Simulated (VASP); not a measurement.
# SnSe (I4/mmm) in VASP: a series of runs

SnSe is run at these levels: PBEsol; tasks: electric field gradients.

Everything below comes from runs of VASP 6.6.1. Logs are shortened: lines on timing, memory, paths and dates and some standing lists are left out, and cuts for length are marked.

## Step 1: The cell of the first run

It takes space group I4/mmm (No. 139, tetragonal). Conventional cell: a = 4.172 Å, b = 4.172 Å, c = 6.020 Å, α = 90.00°, β = 90.00°, γ = 90.00°. Sn (site symmetry 4/mmm) has 6 Se at 2.95 to 3.01 Å within 3.9 Å. Se (site symmetry 4/mmm) has 6 Sn at 2.95 to 3.01 Å within 3.9 Å.

## Step 2: Electric field gradients, PBEsol (equal xx and yy strain of -2 %)

INCAR

```
SYSTEM = SnSe
PREC     = Accurate       ! precision mode
ENCUT    = 400            ! plane-wave cutoff, eV
EDIFF    = 1E-8           ! SCF threshold, eV
ISMEAR   = -1             ! smearing method
SIGMA    = 0.01           ! smearing width, eV
LREAL    = .FALSE.        ! projectors in reciprocal space
LASPH    = .TRUE.         ! aspherical terms in the spheres
NELM     = 120            ! most SCF steps
ALGO     = Normal         ! electronic algorithm
ISIF     = 2              ! what is computed and relaxed
LWAVE    = .FALSE.        ! write WAVECAR
LCHARG   = .FALSE.        ! write CHGCAR
GGA      = PS             ! functional
LEFG     = .TRUE.       
NBANDS   = 17             ! bands
GGA_COMPAT= .FALSE.
```

KPOINTS

```
regular mesh
0
G
  7 7 7
  0 0 0
```

POSCAR

```
SnSe
1.0
    0.0000000000      2.9498000000      3.0100000000
    2.9498000000      0.0000000000      3.0100000000
    2.9498000000      2.9498000000      0.0000000000
Sn Se
1 1
Direct
    0.0000000000      0.0000000000      0.0000000000
    0.5000000000      0.5000000000      0.5000000000
```

Potentials or basis: VASP PAW PBE potentials, release 64 (Sn_d, Se).

Launch:

```console
> cat potpaw_PBE.64/Sn_d/POTCAR potpaw_PBE.64/Se/POTCAR > POTCAR
> mpirun -np 1 vasp_std > vasp.out
```

OUTCAR:

```text
SYSTEM = SnSe
   PREC = Accurate
   ENCUT = 400
   EDIFF = 1E-8
   ISMEAR = -1
   LREAL = .FALSE.
   LASPH = .TRUE.
   NELM = 120
   ISIF = 2
   GGA = PS

 ion  position               nearest neighbor table
   1  0.000  0.000  0.000-   2 2.95   2 2.95   2 2.95   2 2.95   2 3.01   2 3.01
   2  0.500  0.500  0.500-   1 2.95   1 2.95   1 2.95   1 2.95   1 3.01   1 3.01

  LATTYP: Found a body centered tetragonal cell.
 ALAT       =     4.1716471663
 C/A-ratio  =     1.4430750636

  Lattice vectors:

 A1 = (  -2.9498000000,   0.0000000000,   3.0100000000)
 A2 = (   2.9498000000,   0.0000000000,   3.0100000000)
 A3 = (   0.0000000000,   2.9498000000,  -3.0100000000)

Analysis of symmetry for initial positions (statically):
=====================================================================
 Subroutine PRICEL returns:
 Original cell was already a primitive cell.

 Routine SETGRP: Setting up the symmetry group for a
 body centered tetragonal supercell.

 Subroutine GETGRP returns: Found 16 space group operations
 (whereof 16 operations were pure point group operations)
 out of a pool of 16 trial point group operations.

The static configuration has the point symmetry D_4h.

Analysis of symmetry for dynamics (positions and initial velocities):
=====================================================================
 Subroutine PRICEL returns:
 Original cell was already a primitive cell.

 Routine SETGRP: Setting up the symmetry group for a
 body centered tetragonal supercell.

 Subroutine GETGRP returns: Found 16 space group operations
 (whereof 16 operations were pure point group operations)
 out of a pool of 16 trial point group operations.

The dynamic configuration has the point symmetry D_4h.

 Subroutine INISYM returns: Found 16 space group operations
 (whereof 16 operations are pure point group operations),
 and found     1 'primitive' translations

----------------------------------------------------------------------------------------

                                     Primitive cell

  volume of cell :      52.3819

  direct lattice vectors                    reciprocal lattice vectors
     0.000000000  2.949800000  3.010000000    -0.169503017  0.169503017  0.166112957
     2.949800000  0.000000000  3.010000000     0.169503017 -0.169503017  0.166112957
     2.949800000  2.949800000  0.000000000     0.169503017  0.169503017 -0.166112957

  length of vectors
     4.214429978  4.214429978  4.171647166     0.291643721  0.291643721  0.291643721

  position of ions in fractional coordinates (direct lattice)
     0.000000000  0.000000000  0.000000000
     0.500000000  0.500000000  0.500000000

  ion indices of the primitive-cell ions
   primitive index   ion index
                 1           1
                 2           2

----------------------------------------------------------------------------------------

 KPOINTS: regular mesh

Automatic generation of k-mesh.
 Grid dimensions read from file:
 generate k-points for:    7    7    7

 Generating k-lattice:

  Cartesian coordinates                     Fractional coordinates (reciprocal lattice)
    -0.024214717  0.024214717  0.023730422     0.142857143 -0.000000000  0.000000000
     0.024214717 -0.024214717  0.023730422    -0.000000000  0.142857143  0.000000000
     0.024214717  0.024214717 -0.023730422     0.000000000  0.000000000  0.142857143

  Length of vectors
     0.041663389  0.041663389  0.041663389

  Shift w.r.t. Gamma in fractional coordinates (k-lattice)
     0.000000000  0.000000000  0.000000000

 Subroutine IBZKPT returns following result:
 ===========================================

 Found     40 irreducible k-points:

 Following reciprocal coordinates:
            Coordinates               Weight
  0.000000  0.000000  0.000000      1.000000
  0.142857  0.000000  0.000000      8.000000
  0.285714  0.000000  0.000000      8.000000
  0.428571  0.000000  0.000000      8.000000
  0.142857  0.142857  0.000000      2.000000
  0.285714  0.142857  0.000000      8.000000
[... 16 lines left out ...]
  0.428571  0.285714  0.142857      8.000000
 -0.428571  0.285714  0.142857     16.000000
 [... further k-points ...]
   k-points           NKPTS =     40   k-points in BZ     NKDIM =     40   number of bands    NBANDS=     17
   number of dos      NEDOS =    301   number of ions     NIONS =      2
   total plane-waves  NPLWV =  21952
   dimension x,y,z NGX =    28 NGY =   28 NGZ =   28
   dimension x,y,z NGXF=    56 NGYF=   56 NGZF=   56
   ions per type =               1   1
   NGX,Y,Z   is equivalent  to a cutoff of  11.05, 11.05, 11.16 a.u.
   NGXF,Y,Z  is equivalent  to a cutoff of  22.09, 22.09, 22.32 a.u.
 SYSTEM =  SnSe
   PREC   = accura    normal or accurate (medium, high low for compatibility)
   ISTART =      0    job   : 0-new  1-cont  2-samecut
   ICHARG =      2    charge: 1-file 2-atom 10-const
   ISPIN  =      1    spin polarized calculation?
   LNONCOLLINEAR =      F non collinear calculations
   LSORBIT =      F    spin-orbit coupling
   LASPH  =      T    aspherical Exc in radial PAW
   ENCUT  =  400.0 eV  29.40 Ry    5.42 a.u.   6.87  6.87  6.80*2*pi/ulx,y,z
   NELM   =    120;   NELMIN=  2; NELMDL= -5     # of ELM steps
   EDIFF  = 0.1E-07   stopping-criterion for ELM
   LREAL  =      F    real-space projection
   EDIFFG = 0.1E-06   stopping-criterion for IOM
   NSW    =      0    number of steps for IOM
   IBRION =     -1    ionic relax: 0-MD 1-quasi-New 2-CG
   NFREE  =      0    steps in history (QN), initial steepest desc. (CG)
   ISIF   =      2    stress and relaxation
   ISYM   =      2    0-nonsym 1-usesym 2-fastsym
   POTIM  = 0.5000    time-step for ionic-motion
   TEBEG  =    0.0;   TEEND  =   0.0 temperature during run
   PSTRESS=    0.0 pullay stress
   NELECT =      20.0000    total number of electrons
   NUPDOWN=      -1.0000    fix difference up-down
   EMIN   =  10.00;   EMAX   =-10.00  energy-range for DOS
   EFERMI =   0.00;   METHOD = LEGACY
   ISMEAR =    -1;   SIGMA  =   0.01  broadening in eV -4-tet -1-fermi 0-gaus
   EFERMI_NEDOS =   21; number of points for ismear=-14 and -15
   IALGO  =     38    algorithm
   IMIX   =      4    mixing-type and parameters
     AMIX     =   0.40;   BMIX     =  1.00
     AMIX_MAG =   1.60;   BMIX_MAG =  1.00
  volume/ion in A,a.u.               =      26.19       176.75
  Fermi-wavevector in a.u.,A,eV,Ry     =   1.187657  2.244346 19.191407  1.410529
  Thomas-Fermi vector in A             =   2.323803
   LORBIT       =      0    0 simple, 1 ext, 2 COOP (PROOUT), +10 PAW based schemes
   GGA     = PS    functional components
   LHFCALC =     F    Hartree Fock is set to
   AEXX    =    0.0000 exact exchange contribution
   IVDW    =     0    specifies the selected vdW correction
   LEPSILON=     F    determine dielectric tensor
   LRPA    =     F    only Hartree local field effects (RPA)
 non-spin polarized calculation
  energy-cutoff  :      400.00
  volume of cell :       52.38
 maximum number of plane-waves:       966
   NGX = 13   NGY = 13   NGZ = 13

 number of electron      19.9999989 magnetization

 Free energy of the ion-electron system (eV)
  ---------------------------------------------------
  ext. energy  EPLUGINS =         0.00000000
  ---------------------------------------------------
  free energy    TOTEN  =        -8.97851490 eV

  energy without entropy =       -8.97851490  energy(sigma->0) =       -8.97851490

 E-fermi :   6.2306     XC(G=0):  -9.9588

 val. band max:        5.9701830792   @ k =  -0.2857   0.1429   0.0000
 cond. band min:       6.5074600613   @ k =  -0.2857   0.0000   0.1429
 fundamental gap:      0.5372769821
 Fermi energy:         6.2306313010

 k-point     1 :       0.0000    0.0000    0.0000
  band No.  band energies     occupation
      1     -15.5861      2.00000
      2     -15.5823      2.00000
      3     -15.5823      2.00000
      4     -15.5782      2.00000
      5     -15.5777      2.00000
      6      -8.2628      2.00000
[... 9 lines left out ...]
     16      11.7068      0.00000
     17      13.8690      0.00000

 k-point     2 :       0.1429    0.0000    0.0000
  band No.  band energies     occupation
      1     -15.5872      2.00000
      2     -15.5816      2.00000
      3     -15.5813      2.00000
      4     -15.5780      2.00000
      5     -15.5755      2.00000
      6      -8.1089      2.00000
[... 9 lines left out ...]
     16      12.1868      0.00000
     17      15.1805      0.00000
[... 421 lines left out ...]
 k-point    24 :      -0.4286    0.2857    0.1429
  band No.  band energies     occupation
      1     -15.6021      2.00000
      2     -15.5829      2.00000
      3     -15.5737      2.00000
      4     -15.5705      2.00000
      5     -15.5657      2.00000
      6      -7.0922      2.00000
[... 9 lines left out ...]
     16      16.0042      0.00000
     17      17.6413      0.00000

 [... further k-points ...]
[... 5 lines left out ...]
  --------------------------------------------------------------------------------------
  -------------------------------------------------------------------------------------
  Total        0.3824104      0.3824104     -0.4883043      0.0000000     -0.0000000      0.0000000
  in kB       11.6965744     11.6965744    -14.9354917      0.0000000     -0.0000000      0.0000000
  external PRESSURE =       2.8192191 kB  Pullay stress =       0.0000000 kB

 VOLUME and BASIS-vectors are now :
 -----------------------------------------------------------------------------
  energy-cutoff  :      400.00
  volume of cell :       52.38
      direct lattice vectors                 reciprocal lattice vectors
     0.000000000  2.949800000  3.010000000    -0.169503017  0.169503017  0.166112957
     2.949800000  0.000000000  3.010000000     0.169503017 -0.169503017  0.166112957
     2.949800000  2.949800000  0.000000000     0.169503017  0.169503017 -0.166112957

 POSITION                                       TOTAL-FORCE (eV/Angst)
 -----------------------------------------------------------------------------------
      0.00000      0.00000      0.00000        -0.000000      0.000000     -0.000000
      2.94980      2.94980      3.01000         0.000000     -0.000000      0.000000
 -----------------------------------------------------------------------------------
    total drift:                               -0.000000      0.000000      0.000000

  FREE ENERGIE OF THE ION-ELECTRON SYSTEM (eV)
  ---------------------------------------------------
  free  energy   TOTEN  =        -8.9785149049 eV

  energy  without entropy=       -8.9785149049  energy(sigma->0) =       -8.97851490

 Electric field gradients (V/A^2)
---------------------------------------------------------------------
 ion       V_xx      V_yy      V_zz      V_xy      V_xz      V_yz
---------------------------------------------------------------------
   1     -13.708   -13.708    27.416     0.004     0.002     0.002
   2      -2.166    -2.166     4.333    -0.000    -0.000    -0.000
---------------------------------------------------------------------

 Electric field gradients after diagonalization (V/A^2)
 (convention: |V_zz| > |V_xx| > |V_yy|)
----------------------------------------------------------------------
 ion       V_xx      V_yy      V_zz     asymmetry (V_yy - V_xx)/ V_zz
----------------------------------------------------------------------
   1     -13.712   -13.704    27.416       0.000
   2      -2.167    -2.166     4.333       0.000
----------------------------------------------------------------------

           NMR quadrupolar parameters

 Cq : quadrupolar parameter    Cq=e*Q*V_zz/h
 eta: asymmetry parameters     (V_yy - V_xx)/ V_zz
 Q  : nuclear electric quadrupole moment in mb (millibarn)
----------------------------------------------------------------------
 ion       Cq(MHz)       eta       Q (mb)
----------------------------------------------------------------------
   1       0.066       0.000       1.000
   2       0.010       0.000       1.000
----------------------------------------------------------------------
```

Run time: 50 s. Hardware: 1 thread of Intel Xeon 8259CL, shared host; peak memory 0.17 GiB.

Results:

```yaml
Free_energy: -8.9785 eV
Pressure: 0.3 GPa
Band_gap_on_the_k_mesh: 0.54 eV (least direct gap 0.56 eV)
Largest_electric_field_gradient_by_atom: Sn +27.4; Se +4.3 V/Å²
```

Stress tensor (GPa, compression positive):
```
 1.17  0.00  0.00
 0.00  1.17  0.00
 0.00  0.00 -1.49
```

Levels at points of the mesh, in eV from the valence-band top:
```csv
k point,band 6,band 7,band 8,band 9,band 10,band 11,band 12,band 13,band 14,band 15
"(0.00, 0.00, 0.00)",-14.23,-5.04,-2.44,-2.44,-2.24,4.04,4.53,4.53,5.58,5.74
```

Electric field gradients, principal values (V/Å²):
| atom | least | middle | greatest (by size) |
| --- | --- | --- | --- |
| 1 Sn | -13.704 | -13.712 | 27.416 |
| 2 Se | -2.166 | -2.167 | 4.333 |

Caveat: the cell differs from its parent crystal (equal xx and yy strain of -2 %); semilocal functionals underestimate gaps, and a narrow one can read as zero; without QUAD_EFG the Cq values of the log hold for a quadrupole moment of 1 mb, not for the nuclei; the PAW data sets were made with another functional, which shifts forces and pressure a little; spin-orbit coupling is left out, which moves the levels of the heavy elements. A k mesh can miss the band edges.

(Part 1 of 2 ends here.)
